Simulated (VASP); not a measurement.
# SmO3 (Fm-3m) in VASP: notebook

Runs on SmO3. Level: PBE. Tasks: single point, relaxation of cell and atoms.

Everything below comes from runs of VASP 6.6.1. Logs are shortened: lines on timing, memory, paths and dates and some standing lists are left out, and cuts for length are marked.

## 1. The cell of the first run

The structure is cubic, space group Fm-3m (No. 225). The conventional cell has a = 5.666 Å, b = 5.666 Å, c = 5.666 Å, α = 90.00°, β = 90.00°, γ = 90.00°. Sm (site symmetry m-3m) has 14 O at 2.45 to 2.83 Å within 3.2 Å. Within 3.2 Å of O (site symmetry -43m) lie 4 Sm at 2.45 Å and 10 O at 2.45 to 2.83 Å. O (site symmetry m-3m) has 8 O at 2.45 Å and 6 Sm at 2.83 Å within 3.2 Å.

## 2. Single point, PBE

The input, INCAR:

```
SYSTEM = SmO3
PREC = Accurate
ENCUT = 520
EDIFF = 1E-6
ISMEAR = 0
SIGMA = 0.1
LREAL = .False.
LASPH = .True.
NELM = 60
ALGO = Normal
ISIF = 2
LWAVE = .False.
LCHARG = .False.
GGA = PE
NBANDS = 25
```

The input, KPOINTS:

```
Automatic mesh
0
Gamma
  6 6 6
  0 0 0
```

The input, POSCAR:

```
SmO3
1.0
    0.0000000000      2.8330841247      2.8330841247
    2.8330841247      0.0000000000      2.8330841247
    2.8330841247      2.8330841247      0.0000000000
Sm O
1 3
Direct
    0.0000000000      0.0000000000      0.0000000000
    0.2500000000      0.2500000000      0.2500000000
    0.7500000000      0.7500000000      0.7500000000
    0.5000000000      0.5000000000      0.5000000000
```

Potentials or basis: VASP PAW PBE potentials, release 64 (Sm, O).

Run with:

```sh
> cat potpaw_PBE.64/Sm/POTCAR potpaw_PBE.64/O/POTCAR > POTCAR
> mpirun -np 1 vasp_std > vasp.out
```

OUTCAR:

```text
SYSTEM = SmO3
   PREC = Accurate
   ENCUT = 520
   EDIFF = 1E-6
   ISMEAR = 0
   LREAL = .False.
   LASPH = .True.
   NELM = 60
   ISIF = 2
   GGA = PE

 ion  position               nearest neighbor table
   1  0.000  0.000  0.000-   3 2.45   3 2.45   3 2.45   2 2.45   3 2.45   2 2.45   2 2.45   2 2.45

   2  0.250  0.250  0.250-   1 2.45   1 2.45   1 2.45   1 2.45
   3  0.750  0.750  0.750-   1 2.45   1 2.45   1 2.45   1 2.45
   4  0.500  0.500  0.500-

  LATTYP: Found a face centered cubic cell.
 ALAT       =     5.6661682494

  Lattice vectors:

 A1 = (   0.0000000000,   2.8330841247,   2.8330841247)
 A2 = (   2.8330841247,   0.0000000000,   2.8330841247)
 A3 = (   2.8330841247,   2.8330841247,   0.0000000000)

Analysis of symmetry for initial positions (statically):
=====================================================================
 Subroutine PRICEL returns:
 Original cell was already a primitive cell.

 Routine SETGRP: Setting up the symmetry group for a
 face centered cubic supercell.

 Subroutine GETGRP returns: Found 48 space group operations
 (whereof 48 operations were pure point group operations)
 out of a pool of 48 trial point group operations.

The static configuration has the point symmetry O_h .

Analysis of symmetry for dynamics (positions and initial velocities):
=====================================================================
 Subroutine PRICEL returns:
 Original cell was already a primitive cell.

 Routine SETGRP: Setting up the symmetry group for a
 face centered cubic supercell.

 Subroutine GETGRP returns: Found 48 space group operations
 (whereof 48 operations were pure point group operations)
 out of a pool of 48 trial point group operations.

The dynamic configuration has the point symmetry O_h .

 Subroutine INISYM returns: Found 48 space group operations
 (whereof 48 operations are pure point group operations),
 and found     1 'primitive' translations

----------------------------------------------------------------------------------------

                                     Primitive cell

  volume of cell :      45.4787

  direct lattice vectors                    reciprocal lattice vectors
     0.000000000  2.833084125  2.833084125    -0.176486111  0.176486111  0.176486111
     2.833084125  0.000000000  2.833084125     0.176486111 -0.176486111  0.176486111
     2.833084125  2.833084125  0.000000000     0.176486111  0.176486111 -0.176486111

  length of vectors
     4.006585992  4.006585992  4.006585992     0.305682912  0.305682912  0.305682912

  position of ions in fractional coordinates (direct lattice)
     0.000000000  0.000000000  0.000000000
     0.250000000  0.250000000  0.250000000
     0.750000000  0.750000000  0.750000000
     0.500000000  0.500000000  0.500000000

  ion indices of the primitive-cell ions
   primitive index   ion index
                 1           1
                 2           2
                 3           3
                 4           4

----------------------------------------------------------------------------------------

 KPOINTS: Automatic mesh

Automatic generation of k-mesh.
 Grid dimensions read from file:
 generate k-points for:    6    6    6

 Generating k-lattice:

  Cartesian coordinates                     Fractional coordinates (reciprocal lattice)
    -0.029414352  0.029414352  0.029414352     0.166666667  0.000000000  0.000000000
     0.029414352 -0.029414352  0.029414352     0.000000000  0.166666667  0.000000000
     0.029414352  0.029414352 -0.029414352     0.000000000  0.000000000  0.166666667

  Length of vectors
     0.050947152  0.050947152  0.050947152

  Shift w.r.t. Gamma in fractional coordinates (k-lattice)
     0.000000000  0.000000000  0.000000000

 Subroutine IBZKPT returns following result:
 ===========================================

 Found     16 irreducible k-points:

 Following reciprocal coordinates:
            Coordinates               Weight
  0.000000  0.000000  0.000000      1.000000
  0.166667  0.000000  0.000000      8.000000
  0.333333  0.000000  0.000000      8.000000
  0.500000  0.000000  0.000000      4.000000
  0.166667  0.166667  0.000000      6.000000
  0.333333  0.166667  0.000000     24.000000
[... 8 lines left out ...]
 -0.333333  0.333333  0.166667     24.000000
 -0.333333  0.500000  0.166667     12.000000
   k-points           NKPTS =     16   k-points in BZ     NKDIM =     16   number of bands    NBANDS=     25
   number of dos      NEDOS =    301   number of ions     NIONS =      4
   total plane-waves  NPLWV =  27000
   dimension x,y,z NGX =    30 NGY =   30 NGZ =   30
   dimension x,y,z NGXF=    60 NGYF=   60 NGZF=   60
   ions per type =               1   3
   NGX,Y,Z   is equivalent  to a cutoff of  12.45, 12.45, 12.45 a.u.
   NGXF,Y,Z  is equivalent  to a cutoff of  24.90, 24.90, 24.90 a.u.
 SYSTEM =  SmO3
   PREC   = accura    normal or accurate (medium, high low for compatibility)
   ISTART =      0    job   : 0-new  1-cont  2-samecut
   ICHARG =      2    charge: 1-file 2-atom 10-const
   ISPIN  =      1    spin polarized calculation?
   LNONCOLLINEAR =      F non collinear calculations
   LSORBIT =      F    spin-orbit coupling
   LASPH  =      T    aspherical Exc in radial PAW
   ENCUT  =  520.0 eV  38.22 Ry    6.18 a.u.   7.45  7.45  7.45*2*pi/ulx,y,z
   NELM   =     60;   NELMIN=  2; NELMDL= -5     # of ELM steps
   EDIFF  = 0.1E-05   stopping-criterion for ELM
   LREAL  =      F    real-space projection
[... 7 lines left out ...]
   TEBEG  =    0.0;   TEEND  =   0.0 temperature during run
   PSTRESS=    0.0 pullay stress
   NELECT =      34.0000    total number of electrons
   NUPDOWN=      -1.0000    fix difference up-down
   EMIN   =  10.00;   EMAX   =-10.00  energy-range for DOS
   EFERMI =   0.00;   METHOD = LEGACY
   ISMEAR =     0;   SIGMA  =   0.10  broadening in eV -4-tet -1-fermi 0-gaus
   EFERMI_NEDOS =   21; number of points for ismear=-14 and -15
   IALGO  =     38    algorithm
   IMIX   =      4    mixing-type and parameters
     AMIX     =   0.40;   BMIX     =  1.00
     AMIX_MAG =   1.60;   BMIX_MAG =  1.00
  volume/ion in A,a.u.               =      11.37        76.73
  Fermi-wavevector in a.u.,A,eV,Ry     =   1.485816  2.807785 30.036887  2.207649
  Thomas-Fermi vector in A             =   2.599180
   LORBIT       =      0    0 simple, 1 ext, 2 COOP (PROOUT), +10 PAW based schemes
   GGA     = PE    functional components
   LHFCALC =     F    Hartree Fock is set to
   AEXX    =    0.0000 exact exchange contribution
   IVDW    =     0    specifies the selected vdW correction
   LEPSILON=     F    determine dielectric tensor
   LRPA    =     F    only Hartree local field effects (RPA)
 non-spin polarized calculation
 Gauss-broadening in eV      SIGMA  =   0.10
  energy-cutoff  :      520.00
  volume of cell :       45.48
 maximum number of plane-waves:      1243
 NGX is ok and might be reduce to    30
   NGX = 15   NGY = 15   NGZ = 15

 number of electron      34.0000019 magnetization

 Free energy of the ion-electron system (eV)
  ---------------------------------------------------
  ext. energy  EPLUGINS =         0.00000000
  ---------------------------------------------------
  free energy    TOTEN  =       -25.51032072 eV

  energy without entropy =      -25.34711163  energy(sigma->0) =      -25.42871618

 E-fermi :   2.6075     XC(G=0): -11.8832

 val. band max:        2.6059081683   @ k =   0.3333   0.0000   0.0000
 cond. band min:       2.6091613934   @ k =   0.3333   0.1667   0.0000
 fundamental gap:      0.0032532250
 Fermi energy:         2.6075163555

 k-point     1 :       0.0000    0.0000    0.0000
  band No.  band energies     occupation
      1     -35.8232      2.00000
      2     -15.4822      2.00000
      3     -15.0716      2.00000
      4     -15.0716      2.00000
      5     -15.0716      2.00000
      6     -13.4620      2.00000
[... 17 lines left out ...]
     24       8.1201      0.00000
     25       8.1201      0.00000

 k-point     2 :       0.1667    0.0000    0.0000
  band No.  band energies     occupation
      1     -35.8124      2.00000
      2     -16.1743      2.00000
      3     -15.0916      2.00000
      4     -15.0916      2.00000
      5     -14.3121      2.00000
      6     -13.5013      2.00000
[... 17 lines left out ...]
     24       8.7134      0.00000
     25       8.7134      0.00000

 k-point     3 :       0.3333    0.0000    0.0000
  band No.  band energies     occupation
      1     -35.7909      2.00000
      2     -16.7341      2.00000
      3     -15.1310      2.00000
      4     -15.1310      2.00000
      5     -14.1191      2.00000
      6     -13.1635      2.00000
[... 17 lines left out ...]
     24       9.8793      0.00000
     25       9.8793      0.00000

 k-point     4 :       0.5000    0.0000    0.0000
  band No.  band energies     occupation
      1     -35.7800      2.00000
      2     -16.9285      2.00000
      3     -15.1504      2.00000
      4     -15.1504      2.00000
      5     -14.1744      2.00000
      6     -13.2157      2.00000
[... 17 lines left out ...]
     24      10.4481      0.00000
     25      10.6196      0.00000

 k-point     5 :       0.1667    0.1667    0.0000
  band No.  band energies     occupation
      1     -35.8089      2.00000
      2     -16.2592      2.00000
      3     -15.1288      2.00000
      4     -15.1288      2.00000
      5     -14.0944      2.00000
      6     -13.6001      2.00000
[... 17 lines left out ...]
     24       8.4446      0.00000
     25       9.2047      0.00000

 k-point     6 :       0.3333    0.1667    0.0000
  band No.  band energies     occupation
      1     -35.7910      2.00000
      2     -16.6247      2.00000
      3     -15.3320      2.00000
      4     -15.1767      2.00000
      5     -13.7573      2.00000
      6     -13.3917      2.00000
[... 17 lines left out ...]
     24       9.2112      0.00000
     25       9.9896      0.00000

 k-point     7 :       0.5000    0.1667    0.0000
  band No.  band energies     occupation
      1     -35.7766      2.00000
      2     -16.7820      2.00000
      3     -15.6486      2.00000
      4     -15.1878      2.00000
      5     -13.6462      2.00000
      6     -13.2801      2.00000
[... 17 lines left out ...]
     24      10.2125      0.00000
     25      10.2177      0.00000

 k-point     8 :      -0.3333    0.1667    0.0000
  band No.  band energies     occupation
      1     -35.7802      2.00000
      2     -16.7214      2.00000
      3     -15.6892      2.00000
      4     -15.1513      2.00000
      5     -13.5440      2.00000
      6     -13.2502      2.00000
[... 17 lines left out ...]
     24       9.7872      0.00000
     25      10.4975      0.00000

 k-point     9 :      -0.1667    0.1667    0.0000
  band No.  band energies     occupation
      1     -35.7981      2.00000
      2     -16.4981      2.00000
      3     -15.3727      2.00000
      4     -15.1031      2.00000
      5     -13.7021      2.00000
      6     -13.4765      2.00000
[... 17 lines left out ...]
     24       9.0628      0.00000
     25       9.7424      0.00000

 k-point    10 :       0.3333    0.3333    0.0000
  band No.  band energies     occupation
      1     -35.7804      2.00000
      2     -16.7582      2.00000
      3     -15.2415      2.00000
      4     -15.2415      2.00000
      5     -13.8578      2.00000
      6     -13.6124      2.00000
[... 17 lines left out ...]
     24       9.1983      0.00000
     25       9.9737      0.00000

 k-point    11 :       0.5000    0.3333    0.0000
  band No.  band energies     occupation
      1     -35.7697      2.00000
      2     -16.7547      2.00000
      3     -15.6874      2.00000
      4     -15.2611      2.00000
      5     -13.7096      2.00000
      6     -13.4727      2.00000
[... 17 lines left out ...]
     24       9.7437      0.00000
     25       9.8184      0.00000

 k-point    12 :      -0.3333    0.3333    0.0000
  band No.  band energies     occupation
      1     -35.7695      2.00000
      2     -16.3864      2.00000
      3     -16.3387      2.00000
      4     -15.2166      2.00000
      5     -13.5071      2.00000
      6     -13.0502      2.00000
[... 17 lines left out ...]
     24       9.6518      0.00000
     25      10.4470      0.00000

 k-point    13 :       0.5000    0.5000    0.0000
  band No.  band energies     occupation
      1     -35.7662      2.00000
      2     -16.8832      2.00000
      3     -15.2972      2.00000
      4     -15.2972      2.00000
      5     -13.9787      2.00000
      6     -13.7628      2.00000
[... 17 lines left out ...]
     24       9.4601      0.00000
     25       9.6038      0.00000

 k-point    14 :       0.5000    0.3333    0.1667
  band No.  band energies     occupation
      1     -35.7767      2.00000
      2     -16.6639      2.00000
      3     -15.7599      2.00000
      4     -15.2568      2.00000
      5     -13.4211      2.00000
      6     -13.3284      2.00000
[... 17 lines left out ...]
     24       9.6145      0.00000
     25      10.2490      0.00000

 k-point    15 :      -0.3333    0.3333    0.1667
  band No.  band energies     occupation
      1     -35.7696      2.00000
      2     -16.5301      2.00000
      3     -16.1231      2.00000
      4     -15.3237      2.00000
      5     -13.4379      2.00000
      6     -13.0644      2.00000
[... 17 lines left out ...]
     24       9.8005      0.00000
     25      10.3441      0.00000

 k-point    16 :      -0.3333    0.5000    0.1667
  band No.  band energies     occupation
      1     -35.7661      2.00000
      2     -16.6242      2.00000
      3     -15.9244      2.00000
      4     -15.4382      2.00000
      5     -13.5487      2.00000
      6     -13.2825      2.00000
[... 17 lines left out ...]
     24       9.6356      0.00000
     25      10.1207      0.00000

------------------------ aborting loop because EDIFF is reached ----------------------------------------

  FORCE on cell =-STRESS in cart. coord.  units (eV):
  Direction    XX          YY          ZZ          XY          YZ          ZX
  --------------------------------------------------------------------------------------
  -------------------------------------------------------------------------------------
  Total       -4.2605872     -4.2605872     -4.2605872     -0.0000000      0.0000000      0.0000000
  in kB     -150.0968700   -150.0968700   -150.0968700     -0.0000000      0.0000000      0.0000000
  external PRESSURE =    -150.0968700 kB  Pullay stress =       0.0000000 kB

 VOLUME and BASIS-vectors are now :
 -----------------------------------------------------------------------------
  energy-cutoff  :      520.00
  volume of cell :       45.48
      direct lattice vectors                 reciprocal lattice vectors
     0.000000000  2.833084125  2.833084125    -0.176486111  0.176486111  0.176486111
     2.833084125  0.000000000  2.833084125     0.176486111 -0.176486111  0.176486111
     2.833084125  2.833084125  0.000000000     0.176486111  0.176486111 -0.176486111

 POSITION                                       TOTAL-FORCE (eV/Angst)
 -----------------------------------------------------------------------------------
      0.00000      0.00000      0.00000         0.000000     -0.000000      0.000000
      1.41654      1.41654      1.41654         0.000000      0.000000      0.000000
      4.24963      4.24963      4.24963        -0.000000     -0.000000     -0.000000
      2.83308      2.83308      2.83308         0.000000     -0.000000      0.000000
 -----------------------------------------------------------------------------------
    total drift:                                0.000000     -0.000000     -0.000000

  FREE ENERGIE OF THE ION-ELECTRON SYSTEM (eV)
  ---------------------------------------------------
  free  energy   TOTEN  =       -25.5103207241 eV

  energy  without entropy=      -25.3471116347  energy(sigma->0) =      -25.42871618
```

Wall time 84 s (1 thread of Intel Xeon Platinum 8488C (Sapphire Rapids), shared host); peak memory 0.18 GiB.

Results:

* Free energy: -25.5103 eV
* Pressure: -15.0 GPa
* Band gap on the k mesh: zero (band 17 reaches 2.69 eV, above the bottom of band 18 at 2.61 eV)

Caveat: spin-orbit coupling is left out, which moves the levels of the heavy elements; the run has no spin polarisation; without U or exact exchange the f levels are misplaced, which can close gaps and shift moments and volumes.

## 3. Relaxation of cell and atoms, PBE

This run uses another cell than the first one, of 14.95 Å³/atom, 1.315 times its volume.

The input, INCAR:

```
PREC = Accurate
ENCUT = 600
EDIFF = 1E-6
ISMEAR = 0
SIGMA = 0.1
LREAL = False
LASPH = True
NELM = 100
ALGO = Normal
ISIF = 3
LWAVE = False
LCHARG = False
GGA = PE
IBRION = 2
NSW = 90
EDIFFG = -0.04
```

The input, KPOINTS:

```
regular mesh
0
Gamma
  6 6 6
```

The input, POSCAR:

```
SmO3
1.0
    0.0000000000      3.1035236800      3.1035236800
    3.1035236800      0.0000000000      3.1035236800
    3.1035236800      3.1035236800      0.0000000000
Sm O
1 3
Direct
    0.0000000000      0.0000000000      0.0000000000
    0.2500000000      0.2500000000      0.2500000000
    0.7500000000      0.7500000000      0.7500000000
    0.5000000000      0.5000000000      0.5000000000
```

Potentials or basis: VASP PAW PBE potentials, release 64 (Sm, O).

Run with:

```sh
> cat potpaw_PBE.64/Sm/POTCAR potpaw_PBE.64/O/POTCAR > POTCAR
> mpirun -np 1 vasp_std > vasp.out
```

Run time: 7.7 min. Hardware: 1 thread of Intel Xeon Platinum 8488C (Sapphire Rapids), shared host; peak memory 0.23 GiB.

Results (log left out):

- Free energy: -25.8142 eV
- Relaxed volume: 10.14 Å³/atom
- Relaxed cell: a = 3.857 Å, b = 3.857 Å, c = 3.857 Å, α = 60.00°, β = 60.00°, γ = 60.00°
- Space group after relaxing (to 0.05 Å): Fm-3m (No. 225)
- Energy gained by relaxing: 597.1 meV/atom
- Ionic steps: 3
- Pressure after relaxing: 0.2 GPa
- Band gap on the k mesh: zero (band 17 reaches 3.81 eV, above the bottom of band 18 at 3.67 eV)

Step by step:
| step | energy change (eV) | largest force (eV/Å) | pressure (GPa) | volume (Å³) |
| --- | --- | --- | --- | --- |
| 1 | 0.0000 | 0.0000 | -27.35 | 59.79 |
| 2 | -2.3876 | 0.0000 | 1.12 | 40.32 |
| 3 | -2.3884 | 0.0000 | 0.23 | 40.56 |

Final structure:
```xyz
4
Lattice="0.0000 2.7271 2.7271 2.7271 0.0000 2.7271 2.7271 2.7271 0.0000" Properties=species:S:1:pos:R:3 pbc="T T T"
Sm    0.0000    0.0000    0.0000
O     1.3635    1.3635    1.3635
O     4.0906    4.0906    4.0906
O     2.7271    2.7271    2.7271
```

Levels at points of the mesh, in eV from the Fermi level:
| k point | band 15 | band 16 | band 17 | band 18 | band 19 | band 20 |
| --- | --- | --- | --- | --- | --- | --- |
| (0.00, 0.00, 0.00) | 0.01 | 0.01 | 0.13 | 0.13 | 0.13 | 0.18 |
| (0.50, 0.00, 0.00) | -0.48 | -0.03 | -0.03 | 0.02 | 0.04 | 0.10 |
| (0.50, 0.50, 0.00) | -0.53 | -0.53 | -0.12 | 0.10 | 0.10 | 0.19 |

Caveat: the electronic state changed during the relaxation; the volume moved by over 15 % at a fixed basis, so the end points are rough; spin-orbit coupling is left out, which moves the levels of the heavy elements; the run has no spin polarisation; without U or exact exchange the f levels are misplaced, which can close gaps and shift moments and volumes. With open d or f shells a metallic result of PBE can be an artefact of self-interaction; +U or a hybrid may open a gap.

(Part 1 of 2 ends here.)
